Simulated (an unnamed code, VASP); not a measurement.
# Two plane-wave programs on Sc3F

```
Sc F
1.0
     4.06117    0.00000    0.00000
     0.00000    4.06117    0.00000
     0.00000    0.00000    4.06117
Sc F
3 1
Direct
  0.00000 0.50000 0.50000
  0.50000 0.00000 0.50000
  0.50000 0.50000 0.00000
  0.00000 0.00000 0.00000
```

Alike in both runs: task relaxation of cell and atoms; functional r2SCAN; k mesh 4 × 4 × 4; occupations gaussian, width 0.1 eV; no spin polarisation.

|  | VASP | unnamed code |
| --- | --- | --- |
| version | VASP 6.6.1 | unnamed code |
| potentials or method | VASP PAW PBE potentials, release 64 (Sc_sv, F), cutoff 600 eV | scalar-relativistic, plane waves, PAW |
| valence electrons in the cell | 40 | 40 |

The unnamed code gave:

```
gap on the k mesh at the Fermi level, each at its own relaxed structure (eV) : none
relaxed volume (Å³/atom)                                                     : 21.76
relaxed cell length with the largest relative difference (Å)                 : 4.432
```

Task: Estimate VASP's values.

Result: gap on the k mesh at the Fermi level, each at its own relaxed structure (eV): none; relaxed volume (Å³/atom): 21.97; relaxed cell length with the largest relative difference (Å): 4.446.

VASP's potentials were made for PBE, not for r2SCAN. A gap of «none» marks a metal or a gap that the smearing closes.

The k mesh is coarse, so the values compare programs but aren't converged. Noted on VASP's run: the volume moved by over 15 %.

Run times:

|  | VASP | unnamed code |
| --- | --- | --- |
| wall time | not given | 23 s |
| run on | 1 core | 1 thread |
| processor | Intel Xeon Platinum 8488C (Sapphire Rapids) | Arm Neoverse V2 |
| launch command | `mpirun -np 1 vasp_std > vasp.out` | `dft run input.yaml --threads 1 --pin off --max-ram 2560MiB --backend cpu --events-out ev --progress --plain --runs-dir out` |

Each run was timed once on a shared host, so it is rough. The unnamed code's time covers its whole relaxation, of 5 steps. The unnamed code was a development build. These times show the scale of the cost.
